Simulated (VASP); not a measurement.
# Ge (Pm-3m) in VASP: a series of runs, part 2 of 3

VASP 6.6.1. Earlier steps stand in the parts before.

## (3) Electric field gradients, PBEsol

INCAR

```
PREC = Accurate ; ENCUT = 520
EDIFF = 1E-8 ; ISMEAR = -1
SIGMA = 0.05 ; LREAL = F
LASPH = T ; NELM = 80
ALGO = Normal ; ISIF = 2
LWAVE = F ; LCHARG = F
GGA = PS ; LEFG = T
NBANDS = 13
```

KPOINTS

```
Automatic mesh
0
Gamma
  13 13 13
```

POSCAR

```
Ge
1.0
    2.7120740320      0.0000000000      0.0000000000
    0.0000000000      2.7120740320      0.0000000000
    0.0000000000      0.0000000000      2.7120740320
Ge
1
Direct
    0.0000000000      0.0000000000      0.0000000000
```

Potentials or basis: VASP PAW PBE potentials, release 64 (Ge_d).

On the command line:

```
$ cat potpaw_PBE.64/Ge_d/POTCAR > POTCAR
$ mpirun -np 1 vasp_std > vasp.out
```

OUTCAR:

```text
PREC = Accurate
   ENCUT = 520
   EDIFF = 1E-8
   ISMEAR = -1
   LREAL = F
   LASPH = T
   NELM = 80
   ISIF = 2
   GGA = PS

 ion  position               nearest neighbor table
   1  0.000  0.000  0.000-

  LATTYP: Found a simple cubic cell.
 ALAT       =     2.7120740320

  Lattice vectors:

 A1 = (   2.7120740320,   0.0000000000,   0.0000000000)
 A2 = (   0.0000000000,   2.7120740320,   0.0000000000)
 A3 = (   0.0000000000,   0.0000000000,   2.7120740320)

Analysis of symmetry for initial positions (statically):
=====================================================================
 Subroutine PRICEL returns:
 Original cell was already a primitive cell.

 Routine SETGRP: Setting up the symmetry group for a
 simple cubic supercell.

 Subroutine GETGRP returns: Found 48 space group operations
 (whereof 48 operations were pure point group operations)
[... 563 lines left out ...]

 VOLUME and BASIS-vectors are now :
 -----------------------------------------------------------------------------
  energy-cutoff  :      520.00
  volume of cell :       19.95
      direct lattice vectors                 reciprocal lattice vectors
     2.712074032  0.000000000  0.000000000     0.368721498  0.000000000  0.000000000
     0.000000000  2.712074032  0.000000000     0.000000000  0.368721498  0.000000000
     0.000000000  0.000000000  2.712074032     0.000000000  0.000000000  0.368721498

 POSITION                                       TOTAL-FORCE (eV/Angst)
 -----------------------------------------------------------------------------------
      0.00000      0.00000      0.00000         0.000000      0.000000      0.000000
 -----------------------------------------------------------------------------------
    total drift:                               -0.000000      0.000000      0.000000

  FREE ENERGIE OF THE ION-ELECTRON SYSTEM (eV)
  ---------------------------------------------------
  free  energy   TOTEN  =        -4.7416687940 eV

  energy  without entropy=       -4.7370770282  energy(sigma->0) =       -4.73937291

 Electric field gradients (V/A^2)
---------------------------------------------------------------------
 ion       V_xx      V_yy      V_zz      V_xy      V_xz      V_yz
---------------------------------------------------------------------
   1      -0.000    -0.000    -0.000     0.000     0.000    -0.000
---------------------------------------------------------------------

 Electric field gradients after diagonalization (V/A^2)
 (convention: |V_zz| > |V_xx| > |V_yy|)
----------------------------------------------------------------------
 ion       V_xx      V_yy      V_zz     asymmetry (V_yy - V_xx)/ V_zz
----------------------------------------------------------------------
   1      -0.000    -0.000    -0.000      -0.016
----------------------------------------------------------------------

           NMR quadrupolar parameters

 Cq : quadrupolar parameter    Cq=e*Q*V_zz/h
 eta: asymmetry parameters     (V_yy - V_xx)/ V_zz
 Q  : nuclear electric quadrupole moment in mb (millibarn)
----------------------------------------------------------------------
 ion       Cq(MHz)       eta       Q (mb)
----------------------------------------------------------------------
   1      -0.000      -0.016       1.000
----------------------------------------------------------------------
```

stdout:

```text
POSCAR found type information on POSCAR Ge
 POSCAR found :  1 types and       1 ions
 scaLAPACK will be used
 -----------------------------------------------------------------------------
|                                                                             |
|                                                                             |
|     You enforced a specific xc type in the INCAR file but a different       |
|     I HOPE YOU KNOW WHAT YOU ARE DOING!                                     |
|                                                                             |
 -----------------------------------------------------------------------------

 LDA part: xc-table for (Slater+PW92), standard interpolation
 POSCAR, INCAR and KPOINTS ok, starting setup
 FFT: planning ... GRIDC
 FFT: planning ... GRID_SOFT
 FFT: planning ... GRID
 WAVECAR not read
 entering main loop
ion   1
```

It took 5.8 s on 1 thread of Intel Xeon 6975P-C (Granite Rapids), shared host; peak memory 0.14 GiB.

What came out:

```
Free energy                             : -4.7417 eV
Pressure                                : -3.4 GPa
Band gap on the k mesh                  : zero (bands 7 and 8 overlap by 8.82 eV)
Largest electric field gradient by atom : zero within the noise of the run
```

Caveat: the cell stands under tension; the PAW data sets were made with another functional, which shifts forces and pressure a little.

## (4) Electric field gradients, r2SCAN

POSCAR is that of step 3.

INCAR.step1

```
ALGO     = Normal         # electronic algorithm
EDIFF    = 1E-4           # SCF threshold, eV
ENCUT    = 520            # plane-wave cutoff, eV
GGA      = PE             # functional
ISMEAR   = -1             # smearing method
LASPH    = T              # aspherical terms in the spheres
LCHARG   = F              # write CHGCAR
LREAL    = F              # projectors in reciprocal space
LWAVE    = T              # write WAVECAR
NBANDS   = 13             # bands
NELM     = 60             # most SCF steps
PREC     = Accurate       # precision mode
SIGMA    = 0.05           # smearing width, eV
```

INCAR.step2

```
ALGO     = Normal         # electronic algorithm
EDIFF    = 1E-8           # SCF threshold, eV
ENCUT    = 520            # plane-wave cutoff, eV
ISIF     = 2              # what is computed and relaxed
ISMEAR   = -1             # smearing method
ISTART   = 1            
LASPH    = T              # aspherical terms in the spheres
LCHARG   = F              # write CHGCAR
LEFG     = T            
LMIXTAU  = T            
LREAL    = F              # projectors in reciprocal space
LWAVE    = F              # write WAVECAR
METAGGA  = R2SCAN         # meta-GGA
NBANDS   = 13             # bands
NELM     = 60             # most SCF steps
PREC     = Accurate       # precision mode
SIGMA    = 0.05           # smearing width, eV
```

KPOINTS

```
k-points
0
Gamma
  13 13 13
```

Potentials or basis: VASP PAW PBE potentials, release 64 (Ge_d).

On the command line:

```
$ cat potpaw_PBE.64/Ge_d/POTCAR > POTCAR
$ cp INCAR.step1 INCAR
$ mpirun -np 1 vasp_std > vasp.out
$ cp INCAR.step2 INCAR
$ mpirun -np 1 vasp_std > vasp.out
```

OUTCAR:

```text
EDIFF = 1E-8
   ENCUT = 520
   ISIF = 2
   ISMEAR = -1
   ISTART = 1
   LASPH = T
   LREAL = F
   METAGGA = R2SCAN
   NELM = 60
   PREC = Accurate

 ion  position               nearest neighbor table
   1  0.000  0.000  0.000-

  LATTYP: Found a simple cubic cell.
 ALAT       =     2.7120740320

  Lattice vectors:

 A1 = (   2.7120740320,   0.0000000000,   0.0000000000)
 A2 = (   0.0000000000,   2.7120740320,   0.0000000000)
 A3 = (   0.0000000000,   0.0000000000,   2.7120740320)
[... 588 lines left out ...]
    total drift:                                0.000000      0.000000      0.000000

  FREE ENERGIE OF THE ION-ELECTRON SYSTEM (eV)
  ---------------------------------------------------
  free  energy   TOTEN  =       -13.5235450668 eV

  energy  without entropy=      -13.5202523095  energy(sigma->0) =      -13.52189869

 Electric field gradients (V/A^2)
---------------------------------------------------------------------
 ion       V_xx      V_yy      V_zz      V_xy      V_xz      V_yz
---------------------------------------------------------------------
   1       0.000    -0.000    -0.000     0.000    -0.000    -0.000
---------------------------------------------------------------------

 Electric field gradients after diagonalization (V/A^2)
 (convention: |V_zz| > |V_xx| > |V_yy|)
----------------------------------------------------------------------
 ion       V_xx      V_yy      V_zz     asymmetry (V_yy - V_xx)/ V_zz
----------------------------------------------------------------------
   1       0.000    -0.000    -0.000       0.344
----------------------------------------------------------------------

           NMR quadrupolar parameters

 Cq : quadrupolar parameter    Cq=e*Q*V_zz/h
 eta: asymmetry parameters     (V_yy - V_xx)/ V_zz
 Q  : nuclear electric quadrupole moment in mb (millibarn)
----------------------------------------------------------------------
 ion       Cq(MHz)       eta       Q (mb)
----------------------------------------------------------------------
   1      -0.000       0.344       1.000
----------------------------------------------------------------------
```

OSZICAR.step1:

```text
N       E                     dE             d eps       ncg     rms          rms(c)
DAV:   1     0.621426903339E+02    0.62143E+02   -0.72384E+03  2349   0.289E+03
DAV:   2     0.160544500622E+01   -0.60537E+02   -0.57880E+02  2329   0.412E+02
DAV:   3    -0.419826101088E+01   -0.58037E+01   -0.57620E+01  2472   0.736E+01
DAV:   4    -0.428245140867E+01   -0.84190E-01   -0.84175E-01  2469   0.955E+00
DAV:   5    -0.428331194544E+01   -0.86054E-03   -0.86053E-03  2592   0.107E+00    0.137E+00
DAV:   6    -0.428035832256E+01    0.29536E-02   -0.58074E-03  2699   0.171E+00    0.791E-01
DAV:   7    -0.428010992318E+01    0.24840E-03   -0.44408E-03  2664   0.124E+00    0.772E-02
DAV:   8    -0.428012137161E+01   -0.11448E-04   -0.71557E-04  2619   0.612E-01
   1 F= -.42801214E+01 E0= -.42778894E+01  d E =-.446397E-02
```

It took 24 s on 1 thread of Intel Xeon 6975P-C (Granite Rapids), shared host; peak memory 0.14 GiB.

What came out:

```yaml
Free_energy: -13.5235 eV
Pressure: -2.7 GPa
Band_gap_on_the_k_mesh: zero (bands 7 and 8 overlap by 9.31 eV)
Largest_electric_field_gradient_by_atom: zero within the noise of the run
```

Levels at points of the mesh, in eV from the Fermi level:
| k point | band 5 | band 6 | band 7 | band 8 | band 9 | band 10 |
| --- | --- | --- | --- | --- | --- | --- |
| (0.00, 0.00, 0.00) | -25.18 | -13.38 | 6.86 | 6.86 | 6.86 | 10.42 |

Caveat: the PAW data sets were made with another functional, which shifts forces and pressure a little.

(Part 2 of 3 ends here.)
